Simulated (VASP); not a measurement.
Ag:

```xyz
1
Lattice="2.6600 0.0000 0.0000 0.0000 2.6600 0.0000 0.0000 0.0000 2.6600" Properties=species:S:1:pos:R:3 pbc="T T T"
Ag    0.0000    0.0000    0.0000
```

This isn't the form of Ag at room conditions, which is fcc.

* Program: VASP 6.6.1
* Task: relaxation of cell and atoms
* Functional: PBEsol
* Potentials or basis: VASP PAW PBE potentials, release 64 (Ag)
* Cutoff: 500 eV
* k mesh: 15 × 15 × 15
* Occupations: fermi-dirac, width 0.05 eV
* Spin: no spin polarisation

At the start: pressure 2.5 GPa; volume 18.82 Å³/atom.

Question: How do energy, volume and symmetry change on relaxing?

Answer: Over 3 steps the energy falls by 3.7 meV/atom and the volume is 19.32 Å³/atom (+2.6 %); space group Pm-3m (No. 221, to 0.1 Å) before and after.

Step by step:
```tsv
step	energy change (eV)	largest force (eV/Å)	pressure (GPa)	volume (Å³)
1	0.0000	0.0000	2.45	18.82
2	-0.0025	0.0000	-1.29	19.62
3	-0.0037	0.0000	0.01	19.32
```

Final structure:
```
Ag
1.0
     2.68317    0.00000    0.00000
     0.00000    2.68317    0.00000
     0.00000    0.00000    2.68317
Ag
1
Cartesian
  0.0000 0.0000 0.0000
```

Caveat: the PAW data sets were made with another functional, which shifts forces and pressure a little.

The PBEsol cell relaxation behind this took 22 s of wall time on one MPI rank of Intel Xeon 8481C. Command: `mpirun -np 1 vasp_std > vasp.out`. The host was shared, so the time is rough.
